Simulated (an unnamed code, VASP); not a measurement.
# Two plane-wave programs on C

```
C
1.0
     1.23241    0.71153    6.93554
    -1.23241    0.71153    6.93554
     0.00000   -1.42306    6.93554
C
4
Direct
  0.91891 0.91891 0.91891
  0.25223 0.25223 0.25223
  0.74777 0.74777 0.74777
  0.08109 0.08109 0.08109
```

Alike in both runs: functional PBE; dispersion D3(BJ); k mesh 18 × 18 × 18; occupations gaussian, width 0.01 eV; no spin polarisation.

The unnamed code relaxed the structure, and its values are those at the end. VASP's run is a single point on that final structure, the one shown.

|  | VASP | unnamed code |
| --- | --- | --- |
| version | VASP 6.6.1 | unnamed code |
| potentials or method | VASP PAW PBE potentials, release 64 (C) | scalar-relativistic, plane waves, PAW |
| plane-wave cutoff (eV) | 520 | 420 |
| valence electrons in the cell | 16 | 16 |

```csv
,VASP,unnamed code,unnamed code less VASP
gap on the k mesh at the Fermi level (eV),0.24,0.24,0.000
least direct gap on the mesh (eV),0.24,0.24,0.000
pressure (GPa),0.4,0.0,-0.43
```
